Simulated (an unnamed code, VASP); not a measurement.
One calculation of Zn3SnO, two programs

INCAR

```
SYSTEM = Zn3SnO
ALGO     = Normal         ! electronic algorithm
EDIFF    = 1E-7           ! SCF threshold, eV
EDIFFG   = -0.001         ! ionic threshold
ENCUT    = 600            ! plane-wave cutoff, eV
GGA      = PE             ! functional
GGA_COMPAT= .False.      
IBRION   = 2              ! ionic algorithm
ISIF     = 3              ! what is computed and relaxed
ISMEAR   = 0              ! smearing method
LASPH    = .True.         ! aspherical terms in the spheres
LCHARG   = .False.        ! write CHGCAR
LREAL    = .False.        ! projectors in reciprocal space
LWAVE    = .False.        ! write WAVECAR
NELM     = 120            ! most SCF steps
NELMIN   = 4            
NSW      = 80             ! ionic steps
PREC     = Accurate       ! precision mode
SIGMA    = 0.1            ! smearing width, eV
```

File KPOINTS:

```
k-points
0
Gamma
  6 10 6
  0 0 0
```

File POSCAR:

```
Zn3SnO
1.0
    4.8879330460      0.0000000000      0.0115836597
    0.0000000000      3.2019481176      0.0000000000
   -0.3335883487      0.0000000000      5.5954099070
Zn Sn O
3 1 1
Direct
    0.3046361910      0.5000000000      0.5131135253
    0.6219333555      0.0000000000      0.9404959863
    0.8909645312      0.0000000000      0.4057516781
    0.1186225732      0.5000000000      0.0054506226
    0.5538443891      0.0000000000      0.5751861778
```

Input for the unnamed code:

```yaml
crystal:
  lattice:
    - [4.887933046, 0.0, 0.0115836597]
    - [0.0, 3.2019481176, 0.0]
    - [-0.3335883487, 0.0, 5.595409907]
  atoms:
    - { symbol: Zn, position: [0.304636191, 0.5, 0.5131135253] }
    - { symbol: Zn, position: [0.6219333555, 0.0, 0.9404959863] }
    - { symbol: Zn, position: [0.8909645312, 0.0, 0.4057516781] }
    - { symbol: Sn, position: [0.1186225732, 0.5, 0.0054506226] }
    - { symbol: O, position: [0.5538443891, 0.0, 0.5751861778] }
basis:
  ecutwfc: 420
kpoints:
  mp_grid: { grid: [6, 10, 6] }
hamiltonian:
  xc: pbe
scf:
  occupations: { method: gaussian, width: 0.1 }
output:
  forces: true
  stress: true
  eigenvalues: true
relax:
  adjacent_minimum: "off"
  f_tol: 0.001
  max_steps: 60
  cell: { stress_tol: 0.01 }
```

Alike in both runs: task relaxation of cell and atoms; functional PBE; k mesh 6 × 10 × 6; occupations gaussian, width 0.1 eV; no spin polarisation.

|  | VASP | unnamed code |
| --- | --- | --- |
| version | VASP 6.6.1 | unnamed code |
| potentials or method | VASP PAW PBE potentials, release 64 (Zn, Sn_d, O) | scalar-relativistic, plane waves, PAW |
| plane-wave cutoff (eV) | 600 | 420 |
| valence electrons in the cell | 56 | 56 |

The unnamed code gave:

- gap on the k mesh at the Fermi level, each at its own relaxed structure (eV): none
- relaxed volume (Å³/atom): 17.52
- relaxed length of the cell vector where the two differ most in proportion (Å): 4.888

Task: Which values does VASP return?

Result: gap on the k mesh at the Fermi level, each at its own relaxed structure (eV): none; relaxed volume (Å³/atom): 17.55; relaxed length of the cell vector where the two differ most in proportion (Å): 4.893.

A gap of «none» marks a metal or a gap that the smearing closes.

Cost of the runs:

- unnamed code: 47 s of wall time on 3 threads of an Arm Neoverse V2, started by `dft run input.yaml --threads 3 --pin off --max-ram 7680MiB --backend cpu --events-out ev --progress --plain --runs-dir out`.

Each run was timed once on a host shared with other jobs, which can slow it. The unnamed code's time covers its whole relaxation, of 3 steps. The unnamed code was a development build.
